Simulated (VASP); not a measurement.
# SnF4 (I4/mmm) in VASP: single point with LDA

Aim: the single point of SnF4 with LDA.

All numbers are computed with VASP 6.6.1; they aren't measurements. Logs are shortened: lines on timing, memory, paths and dates and some standing lists are left out, and cuts for length are marked.

**1. The cell of the first run**

Symmetry: I4/mmm, No. 139, tetragonal system. The conventional cell has a = 4.374 Å, b = 4.374 Å, c = 8.564 Å, α = 90.00°, β = 90.00°, γ = 90.00°. Sn (site symmetry 4/mmm) has 6 F at 2.03 to 2.19 Å within 2.7 Å. Within 2.7 Å of F (site symmetry 4mm) lie 1 Sn at 2.03 Å. Within 3.2 Å of F (site symmetry mmm) lie 2 Sn at 2.19 Å and 12 F at 2.98 to 3.14 Å.

**2. Single point, LDA (strain +0.080 along x and y, +0.080 along z)**

INCAR reads:

```
SYSTEM = SnF4
PREC = Accurate ; ENCUT = 600
EDIFF = 1E-6 ; ISMEAR = 0
SIGMA = 0.05 ; LREAL = .False.
LASPH = .True. ; NELM = 120
ALGO = Normal ; ISIF = 2
LWAVE = .False. ; LCHARG = .False.
GGA = CA ; NBANDS = 29
GGA_COMPAT = .False.
```

KPOINTS reads:

```
Automatic mesh
0
Gamma
  8 8 8
  0 0 0
```

POSCAR reads:

```
SnF4
1.0
   -2.1870000000      2.1870000000      4.2822000000
    2.1870000000     -2.1870000000      4.2822000000
    2.1870000000      2.1870000000     -4.2822000000
Sn F
1 4
Direct
    0.0000000000      0.0000000000      0.0000000000
    0.2370000000      0.2370000000      0.0000000000
    0.7630000000      0.7630000000      0.0000000000
    0.5000000000      0.0000000000      0.5000000000
    0.0000000000      0.5000000000      0.5000000000
```

Potentials or basis: VASP PAW LDA potentials, release 64 (Sn_d, F).

Command:

```bash
$ cat potpaw_LDA.64/Sn_d/POTCAR potpaw_LDA.64/F/POTCAR > POTCAR
$ mpirun -np 1 vasp_std > vasp.out
```

OUTCAR:

```text
SYSTEM = SnF4
   PREC = Accurate
   ENCUT = 600
   EDIFF = 1E-6
   ISMEAR = 0
   LREAL = .False.
   LASPH = .True.
   NELM = 120
   ISIF = 2
   GGA = CA

 ion  position               nearest neighbor table
   1  0.000  0.000  0.000-   2 2.03   3 2.03   4 2.19   5 2.19   5 2.19   4 2.19
   2  0.237  0.237  0.000-   1 2.03
   3  0.763  0.763  0.000-   1 2.03
   4  0.500  0.000  0.500-   1 2.19   1 2.19
   5  0.000  0.500  0.500-   1 2.19   1 2.19

  LATTYP: Found a body centered tetragonal cell.
 ALAT       =     4.3740000000
 C/A-ratio  =     1.9580246914

  Lattice vectors:

 A1 = (  -2.1870000000,   2.1870000000,   4.2822000000)
 A2 = (   2.1870000000,  -2.1870000000,   4.2822000000)
 A3 = (   2.1870000000,   2.1870000000,  -4.2822000000)

Analysis of symmetry for initial positions (statically):
=====================================================================
 Subroutine PRICEL returns:
 Original cell was already a primitive cell.

 Routine SETGRP: Setting up the symmetry group for a
 body centered tetragonal supercell.

 Subroutine GETGRP returns: Found 16 space group operations
 (whereof 16 operations were pure point group operations)
 out of a pool of 16 trial point group operations.

The static configuration has the point symmetry D_4h.

Analysis of symmetry for dynamics (positions and initial velocities):
=====================================================================
 Subroutine PRICEL returns:
 Original cell was already a primitive cell.

 Routine SETGRP: Setting up the symmetry group for a
 body centered tetragonal supercell.

 Subroutine GETGRP returns: Found 16 space group operations
 (whereof 16 operations were pure point group operations)
 out of a pool of 16 trial point group operations.

The dynamic configuration has the point symmetry D_4h.

 Subroutine INISYM returns: Found 16 space group operations
 (whereof 16 operations are pure point group operations),
 and found     1 'primitive' translations

----------------------------------------------------------------------------------------

                                     Primitive cell

  volume of cell :      81.9265

  direct lattice vectors                    reciprocal lattice vectors
    -2.187000000  2.187000000  4.282200000     0.000000000  0.228623685  0.116762412
     2.187000000 -2.187000000  4.282200000     0.228623685  0.000000000  0.116762412
     2.187000000  2.187000000 -4.282200000     0.228623685  0.228623685  0.000000000
[... 91 lines left out ...]
   LREAL  =      F    real-space projection
   EDIFFG = 0.1E-04   stopping-criterion for IOM
   NSW    =      0    number of steps for IOM
   IBRION =     -1    ionic relax: 0-MD 1-quasi-New 2-CG
   NFREE  =      0    steps in history (QN), initial steepest desc. (CG)
   ISIF   =      2    stress and relaxation
   ISYM   =      2    0-nonsym 1-usesym 2-fastsym
   POTIM  = 0.5000    time-step for ionic-motion
   TEBEG  =    0.0;   TEEND  =   0.0 temperature during run
   PSTRESS=    0.0 pullay stress
   NELECT =      42.0000    total number of electrons
   NUPDOWN=      -1.0000    fix difference up-down
   EMIN   =  10.00;   EMAX   =-10.00  energy-range for DOS
   EFERMI =   0.00;   METHOD = LEGACY
   ISMEAR =     0;   SIGMA  =   0.05  broadening in eV -4-tet -1-fermi 0-gaus
   EFERMI_NEDOS =   21; number of points for ismear=-14 and -15
   IALGO  =     38    algorithm
   IMIX   =      4    mixing-type and parameters
     AMIX     =   0.40;   BMIX     =  1.00
     AMIX_MAG =   1.60;   BMIX_MAG =  1.00
  volume/ion in A,a.u.               =      16.39       110.57
  Fermi-wavevector in a.u.,A,eV,Ry     =   1.310237  2.475988 23.357396  1.716720
  Thomas-Fermi vector in A             =   2.440781
   LORBIT       =      0    0 simple, 1 ext, 2 COOP (PROOUT), +10 PAW based schemes
   GGA     = CA    functional components
   LHFCALC =     F    Hartree Fock is set to
   AEXX    =    0.0000 exact exchange contribution
   IVDW    =     0    specifies the selected vdW correction
   LEPSILON=     F    determine dielectric tensor
   LRPA    =     F    only Hartree local field effects (RPA)
 non-spin polarized calculation
 Gauss-broadening in eV      SIGMA  =   0.05
  energy-cutoff  :      600.00
  volume of cell :       81.93
 maximum number of plane-waves:      2765
   NGX = 21   NGY = 21   NGZ = 21

 number of electron      42.0000009 magnetization

 Free energy of the ion-electron system (eV)
  ---------------------------------------------------
  ext. energy  EPLUGINS =         0.00000000
  ---------------------------------------------------
  free energy    TOTEN  =       -24.43359145 eV

  energy without entropy =      -24.43359145  energy(sigma->0) =      -24.43359145

 E-fermi :  -1.9842     XC(G=0):  -9.3186

 val. band max:       -2.2427835670   @ k =   0.5000   0.5000  -0.0000
 cond. band min:      -0.5632927155   @ k =   0.0000   0.0000   0.0000
 fundamental gap:      1.6794908515
 Fermi energy:        -1.9842195268

 k-point     1 :       0.0000    0.0000    0.0000
  band No.  band energies     occupation
      1     -23.3423      2.00000
      2     -23.1702      2.00000
      3     -22.6222      2.00000
      4     -21.8838      2.00000
      5     -21.7399      2.00000
      6     -21.7399      2.00000
[... 757 lines left out ...]
     28      11.9743      0.00000
     29      13.2283      0.00000

 [... further k-points ...]

------------------------ aborting loop because EDIFF is reached ----------------------------------------

  FORCE on cell =-STRESS in cart. coord.  units (eV):
  Direction    XX          YY          ZZ          XY          YZ          ZX
  --------------------------------------------------------------------------------------
  -------------------------------------------------------------------------------------
  Total       -7.7781732     -7.7781732    -11.9418407      0.0000000     -0.0000000      0.0000000
  in kB     -152.1120737   -152.1120737   -233.5378897      0.0000000     -0.0000000      0.0000000
  external PRESSURE =    -179.2540124 kB  Pullay stress =       0.0000000 kB

 VOLUME and BASIS-vectors are now :
 -----------------------------------------------------------------------------
  energy-cutoff  :      600.00
  volume of cell :       81.93
      direct lattice vectors                 reciprocal lattice vectors
    -2.187000000  2.187000000  4.282200000     0.000000000  0.228623685  0.116762412
     2.187000000 -2.187000000  4.282200000     0.228623685  0.000000000  0.116762412
     2.187000000  2.187000000 -4.282200000     0.228623685  0.228623685  0.000000000

 POSITION                                       TOTAL-FORCE (eV/Angst)
 -----------------------------------------------------------------------------------
      0.00000      0.00000      0.00000        -0.000000     -0.000000     -0.000000
      0.00000      0.00000      2.02976         0.000000      0.000000     -2.585834
      0.00000      0.00000      6.53464        -0.000000     -0.000000      2.585834
      0.00000      2.18700      0.00000        -0.000000     -0.000000     -0.000000
      2.18700      0.00000      0.00000        -0.000000     -0.000000     -0.000000
 -----------------------------------------------------------------------------------
    total drift:                                0.000000      0.000000     -0.000000

  FREE ENERGIE OF THE ION-ELECTRON SYSTEM (eV)
  ---------------------------------------------------
  free  energy   TOTEN  =       -24.4335914509 eV

  energy  without entropy=      -24.4335914509  energy(sigma->0) =      -24.43359145
```

stdout:

```text
POSCAR found type information on POSCAR SnF
 POSCAR found :  2 types and       5 ions
 scaLAPACK will be used
 LDA part: xc-table for (Slater(with rela. corr.)+CA(PZ))
 , standard interpolation
 POSCAR, INCAR and KPOINTS ok, starting setup
 FFT: planning ... GRIDC
 FFT: planning ... GRID_SOFT
 FFT: planning ... GRID
 WAVECAR not read
 entering main loop
```

Wall time 3.5 min (1 thread of Intel Xeon 8481C, shared host); peak memory 0.3 GiB.

Results:

```
Free energy            : -24.4336 eV
Pressure               : -17.9 GPa
Largest force          : 2.586 eV/Å
Band gap on the k mesh : 1.68 eV (least direct gap 1.82 eV)
```

Forces in eV/Å, atoms in the order of the input:
```
Sn   0.000  0.000  0.000
F    0.000  0.000 -2.586
F    0.000  0.000  2.586
F    0.000  0.000  0.000
F    0.000  0.000  0.000
```

Stress tensor (GPa, compression positive):
```
-15.21   0.00   0.00
  0.00 -15.21   0.00
  0.00   0.00 -23.35
```

Caveat: the cell differs from its parent crystal (strain +0.080 along x and y, +0.080 along z); the stress differs along the axes, from -23 to -15 GPa; spin-orbit coupling is left out, which moves the levels of the heavy elements; forces of over 1 eV/Å act on the atoms, so gaps and moduli don't describe the material at rest.
